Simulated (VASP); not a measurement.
Write the native input for VASP 6.6.1 that does the following.

```yaml
Task: single point
Functional: PBE
Potentials_or_basis: VASP PAW PBE potentials, release 64 (Ti_sv, Si, Mo_sv)
Cutoff: 500 eV
k_mesh: 4 × 4 × 4
Occupations: gaussian, width 0.2 eV
Spin: no spin polarisation
Dipole_correction: no
Further_INCAR_settings: ALGO = Normal; EDIFF = 1e-06; NBANDS = 48
```

The structure of Ti5SiMo lies in POSCAR:

```
Ti5SiMo
1.0
    0.0000000000      4.2048561231      4.2048561231
    4.2048561231      0.0000000000      4.2048561231
    4.2048561231      4.2048561231      0.0000000000
Ti Si Mo
5 1 1
Direct
    0.1471349209      0.1471349209      0.1471349209
    0.1471349209      0.1471349209      0.5585952373
    0.1471349209      0.5585952373      0.1471349209
    0.5585952373      0.1471349209      0.1471349209
    0.7500000000      0.7500000000      0.7500000000
    0.0000000000      0.0000000000      0.0000000000
    0.5000000000      0.5000000000      0.5000000000
```

The cell was generated, and may not be a known phase.

The input as run:

INCAR

```
PREC = Accurate ; ENCUT = 500
EDIFF = 1E-6 ; ISMEAR = 0
SIGMA = 0.2 ; LREAL = False
LASPH = True ; NELM = 120
ALGO = Normal ; ISIF = 2
LWAVE = False ; LCHARG = False
GGA = PE ; NBANDS = 48
GGA_COMPAT = False
```

KPOINTS

```
Automatic mesh
0
Gamma
  4 4 4
```

Potentials or basis: VASP PAW PBE potentials, release 64 (Ti_sv, Si, Mo_sv).

Launch:

```console
$ cat potpaw_PBE.64/Ti_sv/POTCAR potpaw_PBE.64/Si/POTCAR potpaw_PBE.64/Mo_sv/POTCAR > POTCAR
$ mpirun -np 1 vasp_std > vasp.out
```

It gave:

```
Pressure               : 0.4 GPa
Largest force          : 0.042 eV/Å
Band gap on the k mesh : zero (bands 39 and 40 overlap by 0.04 eV)
```

Run time: 110 s on 1 thread of Intel Xeon 8481C, on a shared host, peak memory 0.34 GiB.
